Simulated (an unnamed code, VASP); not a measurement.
Two plane-wave programs on B2O

Contents of INCAR:

```
ALGO = Fast
EDIFF = 1E-6
ENCUT = 520
GGA = PE
ISIF = 2
ISMEAR = 0
IVDW = 12
LASPH = T
LCHARG = T
LELF = T
LREAL = F
LVHAR = T
LWAVE = F
NBANDS = 21
NELM = 100
PREC = Accurate
SIGMA = 0.15
```

KPOINTS

```
k-points
0
Gamma
  21 21 6
```

Contents of POSCAR:

```
B2O
1.0
    2.6138942572      0.0000000000      0.0000000000
   -1.3069471286      2.2636988295      0.0000000000
    0.0000000000      0.0000000000      9.5459418273
B O
4 2
Direct
    0.0000000000      0.0000000000      0.4099026039
    0.0000000000      0.0000000000      0.5900973961
    0.6666666667      0.3333333333      0.0293462865
    0.3333333333      0.6666666667      0.9706537135
    0.6666666667      0.3333333333      0.3525784977
    0.3333333333      0.6666666667      0.6474215023
```

Input for the unnamed code:

```yaml
crystal:
  lattice:
    - [2.6138942572, 0.0, 0.0]
    - [-1.3069471286, 2.2636988295, 0.0]
    - [0.0, 0.0, 9.5459418273]
  atoms:
    - { symbol: B, position: [0.0, 0.0, 0.4099026039] }
    - { symbol: B, position: [0.0, 0.0, 0.5900973961] }
    - { symbol: B, position: [0.6666666667, 0.3333333333, 0.0293462865] }
    - { symbol: B, position: [0.3333333333, 0.6666666667, 0.9706537135] }
    - { symbol: O, position: [0.6666666667, 0.3333333333, 0.3525784977] }
    - { symbol: O, position: [0.3333333333, 0.6666666667, 0.6474215023] }
basis:
  ecutwfc: 520.0
kpoints:
  mp_grid: { grid: [21, 21, 6] }
hamiltonian:
  xc: pbe
  dispersion: d3bj
scf:
  occupations: { method: gaussian, width: 0.15 }
output:
  forces: true
  stress: true
  eigenvalues: true
```

Alike in both runs: task single point; functional PBE; dispersion D3(BJ); k mesh 21 × 21 × 6; occupations gaussian, width 0.15 eV; no spin polarisation.

|  | VASP | unnamed code |
| --- | --- | --- |
| version | VASP 6.6.1 | unnamed code |
| potentials or method | VASP PAW PBE potentials, release 64 (B, O) | scalar-relativistic, plane waves, PAW |
| plane-wave cutoff (eV) | 520 | 520 |
| valence electrons in the cell | 24 | 24 |

|  | VASP | unnamed code | unnamed code less VASP |
| --- | --- | --- | --- |
| gap on the k mesh at the Fermi level (eV) | none | none | - |
| pressure (GPa) | -8.4 | -8.6 | -0.17 |
| traceless stress, the component that is largest in VASP (GPa) | 7.57 | 7.92 | +0.350 |
| rms of the force components (eV/Å) | 0.319 | 0.320 | +0.0008 |

Atom by atom the forces differ by 0.008 eV/Å (rms over components). A gap of «none» marks a metal or a gap that the smearing closes.

How long it took:

- unnamed code: 9.6 s of wall time on 2 threads of an Arm Neoverse V1, started by `dft run input.yaml --threads 2 --pin off --max-ram 4096MiB --backend cpu --events-out ev --progress --plain --runs-dir out`.

Each run was timed once on a host shared with other jobs, which can slow it. A run may also have computed things that aren't shown. The unnamed code was a development build. These times show the scale of the cost.
